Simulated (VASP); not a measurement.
AlAs:

```
As Al
1.0
     0.00000    2.86765    2.86765
     2.86765    0.00000    2.86765
     2.86765    2.86765    0.00000
As Al
1 1
Direct
  0.75000 0.75000 0.75000
  0.00000 0.00000 0.00000
```

Base run:

```yaml
Program: VASP 6.6.1
Functional: PBE exchange alone
Potentials_or_basis: VASP PAW PBE potentials, release 64 (As, Al)
Cutoff: 500 eV
k_mesh: 8 × 8 × 8
Occupations: fermi-dirac, width 0.05 eV
Spin: no spin polarisation
```

Its results: band gap on the k mesh 1.72 eV, indirect (least direct gap 1.85 eV); pressure 7.4 GPa.

**Question.** The run is repeated on the same cell with these changes: functional from PBE exchange alone to LDA; potentials or basis from VASP PAW PBE potentials, release 64 (As, Al) to VASP PAW LDA potentials, release 64 (As, Al). What comes out?

**Answer.** Band gap on the k mesh 1.40 eV, indirect (least direct gap 1.58 eV); pressure -3.5 GPa.

A k mesh can miss the band edges.

Time and hardware: of two timed runs behind this (inputs of 2 atoms), the shorter needed 29 s of wall time and the longer 34 s, on one MPI rank of AMD EPYC 7R13. For example: LDA single point, 29 s. The hosts were shared with other jobs, which can slow a run.
